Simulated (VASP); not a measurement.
The system is Cd4SeS3.

```
Cd Se S
1.0
     3.54538    0.00000    0.00000
     0.00000    3.54538    0.00000
     0.00000    0.00000   14.46879
Cd Se S
4 1 3
Direct
  0.00000 0.00000 0.85752
  0.00000 0.00000 0.14248
  0.00000 0.00000 0.38098
  0.00000 0.00000 0.61902
  0.50000 0.50000 0.00000
  0.50000 0.50000 0.26272
  0.50000 0.50000 0.50000
  0.50000 0.50000 0.73728
```

The cell was generated, and may not be a known phase.

| Quantity | Value |
| --- | --- |
| Program | VASP 6.6.1 |
| Task | relaxation of cell and atoms |
| Functional | PBE |
| Potentials or basis | VASP PAW PBE potentials, release 64 (Cd, Se, S) |
| Cutoff | 500 eV |
| k mesh | 3 × 3 × 1 |
| Occupations | gaussian, width 0.15 eV |
| Spin | no spin polarisation |

At the start: pressure -4.0 GPa; volume 22.73 Å³/atom.

Question: Where does the relaxation end?

Answer: Over 8 steps the energy falls by 43.7 meV/atom and the volume is 21.15 Å³/atom (-7.0 %); space group P4/mmm (No. 123, to 0.1 Å) before and after.

The path:
| step | energy change (eV) | largest force (eV/Å) | pressure (GPa) | volume (Å³) |
| --- | --- | --- | --- | --- |
| 1 | 0.0000 | 0.5058 | -3.97 | 181.87 |
| 2 | -0.2292 | 0.4958 | 0.36 | 167.42 |
| 3 | -0.2294 | 0.4942 | 0.51 | 167.01 |
| 4 | -0.2669 | 0.3897 | 0.41 | 167.24 |
| 5 | -0.3091 | 0.2321 | 0.34 | 167.76 |
| 6 | -0.3414 | 0.1411 | -0.12 | 169.60 |
| 7 | -0.3459 | 0.1268 | -0.34 | 170.59 |
| 8 | -0.3499 | 0.0791 | 0.27 | 169.23 |

Final structure:
```yaml
crystal:
  lattice:
    - [3.42892, 0.00000, 0.00000]
    - [0.00000, 3.42892, 0.00000]
    - [0.00000, 0.00000, 14.39321]
  atoms:
    - { symbol: Cd, position: [0.00000, 0.00000, 0.84875] }
    - { symbol: Cd, position: [0.00000, 0.00000, 0.15125] }
    - { symbol: Cd, position: [0.00000, 0.00000, 0.38417] }
    - { symbol: Cd, position: [0.00000, 0.00000, 0.61583] }
    - { symbol: Se, position: [0.50000, 0.50000, 0.00000] }
    - { symbol: S, position: [0.50000, 0.50000, 0.25034] }
    - { symbol: S, position: [0.50000, 0.50000, 0.50000] }
    - { symbol: S, position: [0.50000, 0.50000, 0.74966] }
```

Caveat: the k points lie up to 0.61 Å⁻¹ apart in the final cell; the relaxation stopped at a loose force limit of 0.08 eV/Å, so its end isn't a converged minimum.

Timing: the PBE cell relaxation behind this (8 atoms in its input) took 5.2 min of wall time on one MPI rank of Intel Xeon (Emerald Rapids). The command was `mpirun -np 1 vasp_std > vasp.out`. The host was shared, so the time is rough.
